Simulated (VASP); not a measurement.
# GaN (Cmm2) in VASP: further runs, part 2 of 2

VASP 6.6.1.

### 4 Single point, PBE (atom 1 (Ga) moved +0.300 Å along Cartesian [0 0 1])

INCAR

```
SYSTEM = GaN
ALGO     = Normal         ! electronic algorithm
EDIFF    = 1E-6           ! SCF threshold, eV
ENCUT    = 520            ! plane-wave cutoff, eV
GGA      = PE             ! functional
ISIF     = 2              ! what is computed and relaxed
ISMEAR   = 0              ! smearing method
LASPH    = .True.         ! aspherical terms in the spheres
LCHARG   = .False.        ! write CHGCAR
LREAL    = .False.        ! projectors in reciprocal space
LWAVE    = .False.        ! write WAVECAR
NBANDS   = 46             ! bands
NELM     = 80             ! most SCF steps
PREC     = Accurate       ! precision mode
SIGMA    = 0.05           ! smearing width, eV
```

KPOINTS

```
k-points
0
Gamma
  6 6 6
  0 0 0
```

POSCAR

```
GaN
1.0
    4.5070012150      0.0000000000      0.0000000000
    0.0000000000     -4.5070012150      0.0000000000
    0.0000000000      0.0000000000     -4.5070012150
Ga N
4 4
Direct
    0.0000000000      0.5000000000      0.4334368939
    0.5000000000      0.0000000000      0.5000000000
    0.5000000000      0.5000000000      0.0000000000
    0.0000000000      0.0000000000      0.0000000000
    0.7500000000      0.7500000000      0.7500000000
    0.2500000000      0.2500000000      0.7500000000
    0.2500000000      0.7500000000      0.2500000000
    0.7500000000      0.2500000000      0.2500000000
```

Potentials or basis: VASP PAW PBE potentials, release 64 (Ga_d, N).

The run is started by

```bash
$ cat potpaw_PBE.64/Ga_d/POTCAR potpaw_PBE.64/N/POTCAR > POTCAR
$ mpirun -np 1 vasp_std > vasp.out
```

OUTCAR:

```text
SYSTEM = GaN
   EDIFF = 1E-6
   ENCUT = 520
   GGA = PE
   ISIF = 2
   ISMEAR = 0
   LASPH = .True.
   LREAL = .False.
   NELM = 80
   PREC = Accurate

 ion  position               nearest neighbor table
   1  0.000  0.500  0.433-   7 1.80   8 1.80   5 2.14   6 2.14
   2  0.500  0.000  0.500-   5 1.95   6 1.95   7 1.95   8 1.95
   3  0.500  0.500  0.000-   5 1.95   6 1.95   7 1.95   8 1.95
   4  0.000  0.000  0.000-   5 1.95   6 1.95   7 1.95   8 1.95
   5  0.750  0.750  0.750-   2 1.95   3 1.95   4 1.95   1 2.14
   6  0.250  0.250  0.750-   2 1.95   3 1.95   4 1.95   1 2.14
   7  0.250  0.750  0.250-   1 1.80   2 1.95   3 1.95   4 1.95
   8  0.750  0.250  0.250-   1 1.80   2 1.95   3 1.95   4 1.95

  LATTYP: Found a simple cubic cell.
 ALAT       =     4.5070012150

  Lattice vectors:

 A1 = (   4.5070012150,   0.0000000000,   0.0000000000)
 A2 = (   0.0000000000,  -4.5070012150,   0.0000000000)
 A3 = (   0.0000000000,   0.0000000000,  -4.5070012150)

Analysis of symmetry for initial positions (statically):
=====================================================================
 Subroutine PRICEL returns:
 Original cell was already a primitive cell.

 Routine SETGRP: Setting up the symmetry group for a
 simple cubic supercell.

 Subroutine GETGRP returns: Found  4 space group operations
 (whereof  2 operations were pure point group operations)
 out of a pool of 48 trial point group operations.

The static configuration has the point symmetry C_2 .
 The point group associated with its full space group is C_2v.

Analysis of symmetry for dynamics (positions and initial velocities):
=====================================================================
 Subroutine PRICEL returns:
 Original cell was already a primitive cell.

 Routine SETGRP: Setting up the symmetry group for a
 simple cubic supercell.
[... 135 lines left out ...]
   IALGO  =     38    algorithm
   IMIX   =      4    mixing-type and parameters
     AMIX     =   0.40;   BMIX     =  1.00
     AMIX_MAG =   1.60;   BMIX_MAG =  1.00
  volume/ion in A,a.u.               =      11.44        77.23
  Fermi-wavevector in a.u.,A,eV,Ry     =   1.511117  2.855596 31.068543  2.283473
  Thomas-Fermi vector in A             =   2.621216
   LORBIT       =      0    0 simple, 1 ext, 2 COOP (PROOUT), +10 PAW based schemes
   GGA     = PE    functional components
   LHFCALC =     F    Hartree Fock is set to
   AEXX    =    0.0000 exact exchange contribution
   IVDW    =     0    specifies the selected vdW correction
   LEPSILON=     F    determine dielectric tensor
   LRPA    =     F    only Hartree local field effects (RPA)
 non-spin polarized calculation
 Gauss-broadening in eV      SIGMA  =   0.05
  energy-cutoff  :      520.00
  volume of cell :       91.55
 maximum number of plane-waves:      2517
 NGX is ok and might be reduce to    36
   NGX = 17   NGY = 17   NGZ = 17

 number of electron      72.0000036 magnetization

 Free energy of the ion-electron system (eV)
  ---------------------------------------------------
  ext. energy  EPLUGINS =         0.00000000
  ---------------------------------------------------
  free energy    TOTEN  =       -47.80036455 eV

  energy without entropy =      -47.80036455  energy(sigma->0) =      -47.80036455

 E-fermi :   5.7627     XC(G=0): -11.6638

 val. band max:        5.4874149689   @ k =   0.0000   0.0000   0.0000
 cond. band min:       6.8815357946   @ k =   0.0000   0.0000   0.0000
 fundamental gap:      1.3941208257
 Fermi energy:         5.7626801307

 k-point     1 :       0.0000    0.0000    0.0000
  band No.  band energies     occupation
      1     -10.9822      2.00000
      2     -10.0700      2.00000
      3      -9.5056      2.00000
      4      -9.2733      2.00000
      5      -8.2775      2.00000
      6      -8.2537      2.00000
[... 1165 lines left out ...]
     45      14.4096      0.00000
     46      14.8024      0.00000

 [... further k-points ...]
[... 5 lines left out ...]
  --------------------------------------------------------------------------------------
  -------------------------------------------------------------------------------------
  Total        5.2707912      5.2707912      2.6727174     -2.7546864      0.0000000      0.0000000
  in kB       92.2408653     92.2408653     46.7735793    -48.2080668      0.0000000      0.0000000
  external PRESSURE =      77.0851033 kB  Pullay stress =       0.0000000 kB

 VOLUME and BASIS-vectors are now :
 -----------------------------------------------------------------------------
  energy-cutoff  :      520.00
  volume of cell :       91.55
      direct lattice vectors                 reciprocal lattice vectors
     4.507001215  0.000000000  0.000000000     0.221877020  0.000000000  0.000000000
     0.000000000 -4.507001215  0.000000000     0.000000000 -0.221877020  0.000000000
     0.000000000  0.000000000 -4.507001215     0.000000000  0.000000000 -0.221877020

 POSITION                                       TOTAL-FORCE (eV/Angst)
 -----------------------------------------------------------------------------------
      0.00000     -2.25350     -1.95350         0.000000      0.000000     -4.963410
      2.25350      0.00000     -2.25350         0.000000      0.000000     -0.945415
      2.25350     -2.25350      0.00000         0.000000      0.000000      1.302188
      0.00000      0.00000      0.00000         0.000000      0.000000      1.302188
      3.38025     -3.38025     -3.38025         0.345066      0.345066      0.595565
      1.12675     -1.12675     -3.38025        -0.345066     -0.345066      0.595565
      1.12675     -3.38025     -1.12675         1.167776     -1.167776      1.056659
      3.38025     -1.12675     -1.12675        -1.167776      1.167776      1.056659
 -----------------------------------------------------------------------------------
    total drift:                                0.000000     -0.000000      0.000591

  FREE ENERGIE OF THE ION-ELECTRON SYSTEM (eV)
  ---------------------------------------------------
  free  energy   TOTEN  =       -47.8003645510 eV

  energy  without entropy=      -47.8003645510  energy(sigma->0) =      -47.80036455
```

stdout:

```text
POSCAR found type information on POSCAR GaN
 POSCAR found :  2 types and       8 ions
 scaLAPACK will be used
 LDA part: xc-table for (Slater+PW92), standard interpolation
 POSCAR, INCAR and KPOINTS ok, starting setup
 FFT: planning ... GRIDC
 FFT: planning ... GRID_SOFT
 FFT: planning ... GRID
 WAVECAR not read
 entering main loop
```

It took 3.8 min on 1 thread of Intel Xeon Platinum 8259CL at 2.50GHz (Skylake/Cascade Lake), shared host; peak memory 0.3 GiB.

Results:

* Free energy: -47.8004 eV
* Pressure: 7.7 GPa
* Largest force: 4.963 eV/Å
* Band gap on the k mesh: 1.39 eV

Forces in eV/Å, atoms in the order of the input:
```
Ga   0.000  0.000 -4.963
Ga   0.000  0.000 -0.945
Ga   0.000  0.000  1.302
Ga   0.000  0.000  1.302
N    0.345  0.345  0.596
N   -0.345 -0.345  0.596
N    1.168 -1.168  1.057
N   -1.168  1.168  1.057
```

Stress tensor (GPa, compression positive):
```
 9.22 -4.82  0.00
-4.82  9.22  0.00
 0.00  0.00  4.68
```

Levels at points of the mesh, in eV from the valence-band top:
```
           k point  band 32  band 33  band 34  band 35  band 36  band 37  band 38  band 39  band 40  band 41
(0.00, 0.00, 0.00)    -2.72    -2.56    -0.30    -0.16     0.00     1.39     2.37     3.25     3.79     6.15
(0.50, 0.00, 0.00)    -3.19    -1.68    -1.68    -1.55    -1.48     4.13     4.21     6.10     6.13     7.03
(0.00, 0.00, 0.50)    -3.43    -2.40    -2.17    -1.29    -1.03     3.98     4.79     5.44     6.38     6.87
(0.50, 0.50, 0.00)    -3.24    -1.94    -1.60    -0.90    -0.57     6.03     6.08     6.08     6.10     7.03
(0.00, 0.50, 0.50)    -2.94    -1.43    -1.27    -1.13    -0.91     5.95     6.16     6.27     6.36     6.56
(0.50, 0.50, 0.50)    -1.29    -1.07    -0.91    -0.83    -0.45     4.17     4.35     4.48     4.53     7.82
```

Caveat: the cell differs from its parent crystal (atom 1 (Ga) moved +0.300 Å along Cartesian [0 0 1]); the cell stands under pressure; forces of over 1 eV/Å act on the atoms, so gaps and moduli don't describe the material at rest.

### 5 Summary

| cell | gap on the mesh (eV) | pressure (GPa) | largest force (eV/Å) |
| --- | --- | --- | --- |
| as given, atomic positions A | 0.98 | 12.8 | 7.44 |
| as given, atomic positions B | 1.19 | 10.0 | 6.44 |
| as given, atomic positions C | 1.39 | 7.7 | 4.96 |

Alike in all rows: task single point; level PBE; potentials or basis VASP PAW PBE potentials, release 64 (Ga_d, N); no spin polarisation; k mesh 6 × 6 × 6; cutoff (eV) 520; smearing gaussian 0.05 eV.

Caveats: the cell stands under pressure; forces of over 1 eV/Å act on the atoms, so gaps and moduli don't describe the material at rest.

Total energies depend on the potentials used, so only differences within one code and one set of settings carry meaning.
